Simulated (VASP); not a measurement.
Here is a VASP 6.6.1 calculation.

Contents of INCAR:

```
  PREC = Accurate
  ENCUT = 520
  EDIFF = 1E-6
  ISMEAR = -1
  SIGMA = 0.02
  LREAL = Auto
  LASPH = True
  NELM = 80
  ALGO = Normal
  ISIF = 2
  LWAVE = False
  LCHARG = False
  GGA = PS
  NBANDS = 52
```

KPOINTS

```
regular mesh
0
Gamma
  2 2 2
```

File POSCAR:

```
TiSi16
1.0
    0.0000000000      5.4300000000      5.4300000000
    5.4300000000      0.0000000000      5.4300000000
    5.4300000000      5.4300000000      0.0000000000
Si Ti
16 1
Direct
   -0.0030659300      0.0032622468     -0.0034675875
    0.1209209024      0.1371951197      0.1205656538
   -0.0032142726      0.0033245856      0.5024275322
    0.1292623389      0.1238724678      0.6229593923
    0.0001295580      0.5002728361     -0.0006660221
    0.1209299263      0.6212991713      0.1205779926
   -0.0032104972      0.4974252302      0.5024394107
    0.1208569982      0.6214035912      0.6363039595
    0.5029048803      0.0031980663     -0.0035879374
    0.6233584715      0.1238628913      0.1288829650
    0.4997195212      0.0004381215      0.4993561694
    0.6232773481      0.1238267035      0.6228725599
    0.5029155617      0.4974494475     -0.0035827808
    0.6370052486      0.6212868324      0.1203929098
    0.5028987109      0.4973799263      0.5023007366
    0.6232816759      0.6299765193      0.6228774401
    0.2499925414      0.7502910681      0.2494151934
```

Potentials or basis: VASP PAW PBE potentials, release 64 (Si, Ti_sv).

Command:

```bash
$ cat potpaw_PBE.64/Si/POTCAR potpaw_PBE.64/Ti_sv/POTCAR > POTCAR
$ mpirun -np 1 vasp_std > vasp.out
```

Q: What does it give for the pressure?

A: 2.1 GPa.

Q: Predict the band gap on the k mesh.

A: Zero (bands 38 and 39 overlap by 0.41 eV).

Q: Predict the largest force.

A: 0.007 eV/Å.

Forces in eV/Å, atoms in the order of the input:
```
Si   0.000 -0.003  0.000
Si   0.000 -0.004  0.001
Si   0.001  0.000  0.000
Si  -0.004  0.005  0.004
Si   0.002  0.004 -0.002
Si  -0.001 -0.003  0.000
Si   0.000  0.001 -0.001
Si  -0.001  0.000  0.000
Si   0.000  0.001  0.003
Si   0.003  0.005 -0.003
Si   0.000  0.003  0.000
Si  -0.002 -0.002 -0.004
Si  -0.003  0.001  0.000
Si  -0.001  0.000  0.001
Si   0.000  0.001  0.000
Si   0.004 -0.002  0.002
Ti   0.000 -0.005  0.000
```

Caveat: the k points lie up to 0.50 Å⁻¹ apart; the PAW data sets were made with another functional, which shifts forces and pressure a little.

Timing: the PBEsol single point behind this (17 atoms in its input) needed 5.5 min of wall time on one MPI rank of Intel Xeon Platinum 8259CL (Skylake/Cascade Lake). The host was shared with other jobs.
